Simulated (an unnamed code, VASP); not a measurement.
## ScAl3N3: VASP beside the unnamed code

```
Sc Al N
1.0
     4.61619    0.00000    0.00000
     0.00000    4.61619    0.00000
     0.00000    0.00000    4.61619
Sc Al N
1 3 3
Direct
  0.00000 0.00000 0.00000
  0.00000 0.50000 0.50000
  0.50000 0.00000 0.50000
  0.50000 0.50000 0.00000
  0.50000 0.00000 0.00000
  0.00000 0.50000 0.00000
  0.00000 0.00000 0.50000
```

Alike in both runs: task relaxation of cell and atoms; functional PBE; k mesh 4 × 4 × 4; occupations gaussian, width 0.2 eV; no spin polarisation.

```csv
,VASP,unnamed code
version,VASP 6.6.1,unnamed code
potentials or method,"VASP PAW PBE potentials, release 64 (Sc_sv, Al, N), cutoff 600 eV","scalar-relativistic, plane waves, PAW"
valence electrons in the cell,35,35
```

```tsv
	VASP	unnamed code	unnamed code less VASP
gap on the k mesh at the Fermi level, each at its own relaxed structure (eV)	none	none	-
relaxed volume (Å³/atom)	11.25	11.29	+0.045
relaxed length of the cell vector where the two differ most in proportion (Å)	4.286	4.292	+0.0057
```

A gap of «none» marks a metal or a gap that the smearing closes.

Noted on VASP's run: the volume moved by over 15 %.

Time and hardware:

|  | VASP | unnamed code |
| --- | --- | --- |
| wall time | not given | 9.7 s |
| run on | 1 core | 1 thread |
| processor | Intel Xeon 8259CL | Arm Neoverse V1 |
| launch command | `mpirun -np 1 vasp_std > vasp.out` | `dft run input.yaml --threads 1 --pin off --max-ram 2560MiB --backend cpu --events-out ev --progress --plain --runs-dir out` |

Each time is that of a single run on a host shared with other jobs, which can slow it. The unnamed code's time covers its whole relaxation, of 5 steps. The unnamed code was a development build. These times show the scale of the cost.
